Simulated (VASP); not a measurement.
# HfCl6 (P1) in VASP: single point with PBE

Aim: the single point of HfCl6 with PBE.

All numbers are computed with VASP 6.6.1; they aren't measurements. Logs are shortened: lines on timing, memory, paths and dates and some standing lists are left out, and cuts for length are marked.

**1. The cell of the first run**

The typed cell holds 14 atoms: a = 6.310 Å, b = 8.335 Å, c = 11.127 Å, α = 86.07°, β = 76.37°, γ = 89.31°.

**2. Single point, PBE**

Contents of INCAR:

```
ALGO = Normal ; EDIFF = 1E-6
ENCUT = 520 ; GGA = PE
ISIF = 2 ; ISMEAR = 0
LASPH = T ; LCHARG = F
LREAL = F ; LWAVE = F
NBANDS = 65 ; NELM = 60
PREC = Accurate ; SIGMA = 0.02
```

Contents of KPOINTS:

```
k-points
0
Gamma
  4 4 2
```

Contents of POSCAR:

```
HfCl6
1.0
    6.3104902923      0.0000000000      0.0000000000
    0.1002750379      8.3342702168      0.0000000000
    2.6215909434      0.7308587383     10.7888618727
Hf Cl
2 12
Direct
    0.7471787008      0.1194120154      0.0009878143
    0.2493366214      0.8264285672      0.0080037750
    0.8912215471      0.9381861053      0.5084879963
    0.6883491033      0.7530174378      0.5060365905
    0.2006594199      0.2025361274      0.5377541656
    0.2279947351      0.3793724953      0.4029310309
    0.6700352685      0.3049941464      0.8522482122
    0.8269526069      0.2938132803      0.1380026084
    0.1251204118      0.0725411312      0.8754981828
    0.3715181546      0.0632286479      0.1280688472
    0.3313891563      0.6408658963      0.1564803322
    0.1715288502      0.6508250547      0.8713180090
    0.8733385556      0.8723798748      0.1331606483
    0.6253768684      0.8823992200      0.8810217874
```

Potentials or basis: VASP PAW PBE potentials, release 64 (Hf_pv, Cl).

Launch:

```sh
> cat potpaw_PBE.64/Hf_pv/POTCAR potpaw_PBE.64/Cl/POTCAR > POTCAR
> mpirun -np 1 vasp_std > vasp.out
```

OUTCAR:

```text
EDIFF = 1E-6
   ENCUT = 520
   GGA = PE
   ISIF = 2
   ISMEAR = 0
   LASPH = T
   LREAL = F
   NELM = 60
   PREC = Accurate

 ion  position               nearest neighbor table
   1  0.747  0.119  0.001-   8 2.32   7 2.32  10 2.49   9 2.50  13 2.67  14 2.68
   2  0.249  0.826  0.008-  12 2.32  11 2.33  14 2.49  13 2.49   9 2.66  10 2.68
   3  0.891  0.938  0.508-   4 2.02
   4  0.688  0.753  0.506-   3 2.02
   5  0.201  0.203  0.538-   6 2.01
   6  0.228  0.379  0.403-   5 2.01
   7  0.670  0.305  0.852-   1 2.32
   8  0.827  0.294  0.138-   1 2.32
   9  0.125  0.073  0.875-   1 2.50   2 2.66
  10  0.372  0.063  0.128-   1 2.49   2 2.68
  11  0.331  0.641  0.156-   2 2.33
  12  0.172  0.651  0.871-   2 2.32
  13  0.873  0.872  0.133-   2 2.49   1 2.67
  14  0.625  0.882  0.881-   2 2.49   1 2.68

  LATTYP: Found a triclinic cell.
 ALAT       =    22.6970458183
 B/A-ratio  =     0.6626801563
 C/A-ratio  =     1.3453869300
 COS(alpha) =     0.0085594874
 COS(beta)  =     0.6248549058
 COS(gamma) =     0.7841609585

  Lattice vectors:

 A1 = (   9.7988395654, -17.3993991719, -10.7888618727)
 A2 = (  12.5207055467,  -8.3342702168,   0.0000000000)
 A3 = ( -11.7542222549, -18.1302579102, -21.5777237454)

Analysis of symmetry for initial positions (statically):
=====================================================================
 Subroutine PRICEL returns:
 Original cell was already a primitive cell.

 Routine SETGRP: Setting up the symmetry group for a
 triclinic supercell.

 Subroutine GETGRP returns: Found  1 space group operations
 (whereof  1 operations were pure point group operations)
 out of a pool of  2 trial point group operations.

The static configuration has the point symmetry C_1 .

Analysis of symmetry for dynamics (positions and initial velocities):
=====================================================================
 Subroutine PRICEL returns:
 Original cell was already a primitive cell.

 Routine SETGRP: Setting up the symmetry group for a
 triclinic supercell.

 Subroutine GETGRP returns: Found  1 space group operations
 (whereof  1 operations were pure point group operations)
 out of a pool of  2 trial point group operations.

The dynamic configuration has the point symmetry C_1 .

 Subroutine INISYM returns: Found  1 space group operations
 (whereof  1 operations are pure point group operations),
 and found     1 'primitive' translations

----------------------------------------------------------------------------------------

                                     Primitive cell

  volume of cell :     567.4222

  direct lattice vectors                    reciprocal lattice vectors
     6.310490292  0.000000000  0.000000000     0.158466292 -0.001906611 -0.038376646
     0.100275038  8.334270217  0.000000000     0.000000000  0.119986510 -0.008128122
     2.621590943  0.730858738 10.788861873     0.000000000  0.000000000  0.092688183

  length of vectors
     6.310490292  8.334873432 11.126833965     0.163058174  0.120261503  0.092688183

  position of ions in fractional coordinates (direct lattice)
     0.747178701  0.119412015  0.000987814
     0.249336621  0.826428567  0.008003775
     0.891221547  0.938186105  0.508487996
     0.688349103  0.753017438  0.506036591
     0.200659420  0.202536127  0.537754166
     0.227994735  0.379372495  0.402931031
     0.670035269  0.304994146  0.852248212
     0.826952607  0.293813280  0.138002608
     0.125120412  0.072541131  0.875498183
     0.371518155  0.063228648  0.128068847
     0.331389156  0.640865896  0.156480332
     0.171528850  0.650825055  0.871318009
     0.873338556  0.872379875  0.133160648
     0.625376868  0.882399220  0.881021787

  ion indices of the primitive-cell ions
   primitive index   ion index
                 1           1
                 2           2
                 3           3
                 4           4
                 5           5
                 6           6
                 7           7
                 8           8
                 9           9
                10          10
                11          11
                12          12
                13          13
                14          14

----------------------------------------------------------------------------------------

 KPOINTS: k-points

Automatic generation of k-mesh.
 Grid dimensions read from file:
 generate k-points for:    4    4    2

 Generating k-lattice:

  Cartesian coordinates                     Fractional coordinates (reciprocal lattice)
     0.039616573 -0.000476653 -0.009594162     0.250000000  0.000000000  0.000000000
     0.000000000  0.029996628 -0.002032031     0.000000000  0.250000000  0.000000000
     0.000000000  0.000000000  0.046344091     0.000000000  0.000000000  0.500000000

  Length of vectors
     0.040764543  0.030065376  0.046344091

  Shift w.r.t. Gamma in fractional coordinates (k-lattice)
     0.000000000  0.000000000  0.000000000

 Subroutine IBZKPT returns following result:
 ===========================================

 Found     20 irreducible k-points:

 Following reciprocal coordinates:
            Coordinates               Weight
  0.000000  0.000000  0.000000      1.000000
  0.250000  0.000000 -0.000000      2.000000
  0.500000  0.000000 -0.000000      1.000000
  0.000000  0.250000  0.000000      2.000000
  0.250000  0.250000 -0.000000      2.000000
  0.500000  0.250000 -0.000000      2.000000
[... 12 lines left out ...]
  0.250000  0.500000  0.500000      2.000000
  0.500000  0.500000  0.500000      1.000000
   k-points           NKPTS =     20   k-points in BZ     NKDIM =     20   number of bands    NBANDS=     65
   number of dos      NEDOS =    301   number of ions     NIONS =     14
   total plane-waves  NPLWV = 258048
   dimension x,y,z NGX =    48 NGY =   64 NGZ =   84
   dimension x,y,z NGXF=    96 NGYF=  128 NGZF=  168
   ions per type =               2  12
   NGX,Y,Z   is equivalent  to a cutoff of  12.65, 12.77, 12.55 a.u.
   NGXF,Y,Z  is equivalent  to a cutoff of  25.29, 25.53, 25.10 a.u.
 SYSTEM =  unknown system
   PREC   = accura    normal or accurate (medium, high low for compatibility)
   ISTART =      0    job   : 0-new  1-cont  2-samecut
   ICHARG =      2    charge: 1-file 2-atom 10-const
   ISPIN  =      1    spin polarized calculation?
   LNONCOLLINEAR =      F non collinear calculations
   LSORBIT =      F    spin-orbit coupling
   LASPH  =      T    aspherical Exc in radial PAW
   ENCUT  =  520.0 eV  38.22 Ry    6.18 a.u.  11.73 15.50 20.69*2*pi/ulx,y,z
   NELM   =     60;   NELMIN=  2; NELMDL= -5     # of ELM steps
   EDIFF  = 0.1E-05   stopping-criterion for ELM
   LREAL  =      F    real-space projection
   EDIFFG = 0.1E-04   stopping-criterion for IOM
   NSW    =      0    number of steps for IOM
   IBRION =     -1    ionic relax: 0-MD 1-quasi-New 2-CG
   NFREE  =      0    steps in history (QN), initial steepest desc. (CG)
   ISIF   =      2    stress and relaxation
   ISYM   =      2    0-nonsym 1-usesym 2-fastsym
   POTIM  = 0.5000    time-step for ionic-motion
   TEBEG  =    0.0;   TEEND  =   0.0 temperature during run
   PSTRESS=    0.0 pullay stress
   NELECT =     104.0000    total number of electrons
   NUPDOWN=      -1.0000    fix difference up-down
   EMIN   =  10.00;   EMAX   =-10.00  energy-range for DOS
   EFERMI =   0.00;   METHOD = LEGACY
   ISMEAR =     0;   SIGMA  =   0.02  broadening in eV -4-tet -1-fermi 0-gaus
   EFERMI_NEDOS =   21; number of points for ismear=-14 and -15
   IALGO  =     38    algorithm
   IMIX   =      4    mixing-type and parameters
     AMIX     =   0.40;   BMIX     =  1.00
     AMIX_MAG =   1.60;   BMIX_MAG =  1.00
  volume/ion in A,a.u.               =      40.53       273.51
  Fermi-wavevector in a.u.,A,eV,Ry     =   0.929931  1.757314 11.765921  0.864771
  Thomas-Fermi vector in A             =   2.056265
   LORBIT       =      0    0 simple, 1 ext, 2 COOP (PROOUT), +10 PAW based schemes
   GGA     = PE    functional components
   LHFCALC =     F    Hartree Fock is set to
   AEXX    =    0.0000 exact exchange contribution
   IVDW    =     0    specifies the selected vdW correction
   LEPSILON=     F    determine dielectric tensor
   LRPA    =     F    only Hartree local field effects (RPA)
 non-spin polarized calculation
 Gauss-broadening in eV      SIGMA  =   0.02
  energy-cutoff  :      520.00
  volume of cell :      567.42
 maximum number of plane-waves:     15305
 NGX is ok and might be reduce to    48

 number of electron     104.0000000 magnetization

 Free energy of the ion-electron system (eV)
  ---------------------------------------------------
  ext. energy  EPLUGINS =         0.00000000
  ---------------------------------------------------
  free energy    TOTEN  =       -60.29123031 eV

  energy without entropy =      -60.29123031  energy(sigma->0) =      -60.29123031

 E-fermi :  -2.1682     XC(G=0):  -6.3613

 val. band max:       -2.2889760404   @ k =   0.5000   0.5000  -0.0000
 cond. band min:       0.3031895585   @ k =   0.5000   0.5000  -0.0000
 fundamental gap:      2.5921655989
 Fermi energy:        -2.1681522049

 k-point     1 :       0.0000    0.0000    0.0000
  band No.  band energies     occupation
      1     -32.9832      2.00000
      2     -32.9535      2.00000
      3     -32.9485      2.00000
      4     -32.9224      2.00000
      5     -32.9135      2.00000
      6     -32.8885      2.00000
[... 56 lines left out ...]
     63       3.4409      0.00000
     64       3.6706      0.00000

 k-point     2 :       0.2500    0.0000   -0.0000
  band No.  band energies     occupation
      1     -32.9822      2.00000
      2     -32.9608      2.00000
      3     -32.9417      2.00000
      4     -32.9241      2.00000
      5     -32.9122      2.00000
      6     -32.8887      2.00000
[... 1262 lines left out ...]
     63       3.7063      0.00000
     64       3.7473      0.00000
 [bands above 64 left out]

------------------------ aborting loop because EDIFF is reached ----------------------------------------

  FORCE on cell =-STRESS in cart. coord.  units (eV):
  Direction    XX          YY          ZZ          XY          YZ          ZX
  --------------------------------------------------------------------------------------
  -------------------------------------------------------------------------------------
  Total       -1.0721307     -1.3005928     -1.0829008     -0.1610374      0.1398863     -0.1114489
  in kB       -3.0272759     -3.6723631     -3.0576865     -0.4547063      0.3949839     -0.3146879
  external PRESSURE =      -3.2524419 kB  Pullay stress =       0.0000000 kB

 VOLUME and BASIS-vectors are now :
 -----------------------------------------------------------------------------
  energy-cutoff  :      520.00
  volume of cell :      567.42
      direct lattice vectors                 reciprocal lattice vectors
     6.310490292  0.000000000  0.000000000     0.158466292 -0.001906611 -0.038376646
     0.100275038  8.334270217  0.000000000     0.000000000  0.119986510 -0.008128122
     2.621590943  0.730858738 10.788861873     0.000000000  0.000000000  0.092688183

 POSITION                                       TOTAL-FORCE (eV/Angst)
 -----------------------------------------------------------------------------------
      4.72963      0.99593      0.01066         0.004072      0.040252     -0.009916
      1.67729      6.89353      0.08635         0.003744     -0.041663      0.003618
      7.05117      8.19073      5.48601        -0.118902     -0.138874     -0.004450
      5.74595      6.64569      5.45956         0.114349      0.138722      0.004839
      2.69634      2.08101      5.80176        -0.011004      0.138265     -0.140984
      2.53312      3.45628      4.34717         0.014066     -0.135372      0.143128
      6.49308      3.16478      9.19479         0.038973     -0.069793      0.082016
      5.60972      2.54958      1.48889        -0.039835     -0.078116     -0.069958
      3.09204      1.24444      9.44563        -0.035032     -0.017330      0.058366
      2.68655      0.62056      1.38172         0.036172     -0.025028     -0.058280
      2.56572      5.45551      1.68824        -0.042128      0.070313     -0.081322
      3.43193      6.06096      9.40053         0.037801      0.077290      0.070762
      5.94777      7.36797      1.43665         0.034191      0.017036     -0.057347
      6.34460      7.99806      9.50522        -0.036466      0.024296      0.059529
 -----------------------------------------------------------------------------------
    total drift:                                0.000446     -0.000644     -0.001228

  FREE ENERGIE OF THE ION-ELECTRON SYSTEM (eV)
  ---------------------------------------------------
  free  energy   TOTEN  =       -60.2912303125 eV

  energy  without entropy=      -60.2912303125  energy(sigma->0) =      -60.29123031
```

It took 18 min on 1 thread of Oxide Virtual Turin-like, shared host; peak memory 0.84 GiB.

What came out:

| Quantity | Value |
| --- | --- |
| Free energy | -60.2912 eV |
| Pressure | -0.3 GPa |
| Largest force | 0.198 eV/Å |
| Band gap on the k mesh | 2.59 eV |

Forces on the atoms (eV/Å):
```
Hf   0.004  0.040 -0.010
Hf   0.004 -0.042  0.004
Cl  -0.119 -0.139 -0.004
Cl   0.114  0.139  0.005
Cl  -0.011  0.138 -0.141
Cl   0.014 -0.135  0.143
Cl   0.039 -0.070  0.082
Cl  -0.040 -0.078 -0.070
Cl  -0.035 -0.017  0.058
Cl   0.036 -0.025 -0.058
Cl  -0.042  0.070 -0.081
Cl   0.038  0.077  0.071
Cl   0.034  0.017 -0.057
Cl  -0.036  0.024  0.060
```

Levels at points of the mesh, in eV from the valence-band top:
| k point | band 50 | band 51 | band 52 | band 53 | band 54 | band 55 |
| --- | --- | --- | --- | --- | --- | --- |
| (0.00, 0.00, 0.00) | -0.36 | -0.09 | -0.06 | 2.62 | 3.06 | 3.35 |
| (0.50, 0.00, 0.00) | -0.34 | -0.09 | -0.04 | 2.63 | 3.03 | 3.35 |
| (0.00, 0.50, 0.00) | -0.38 | -0.09 | -0.04 | 2.62 | 3.02 | 3.30 |
| (0.50, 0.50, 0.00) | -0.38 | -0.08 | 0.00 | 2.59 | 3.04 | 3.37 |
| (0.00, 0.00, 0.50) | -0.35 | -0.09 | -0.06 | 2.59 | 3.06 | 3.36 |
| (0.50, 0.00, 0.50) | -0.34 | -0.09 | -0.04 | 2.61 | 3.03 | 3.36 |
| (0.00, 0.50, 0.50) | -0.38 | -0.09 | -0.04 | 2.64 | 3.02 | 3.29 |
| (0.50, 0.50, 0.50) | -0.37 | -0.08 | 0.00 | 2.61 | 3.05 | 3.36 |

Caveat: spin-orbit coupling is left out, which moves the levels of the heavy elements. A k mesh can miss the band edges.
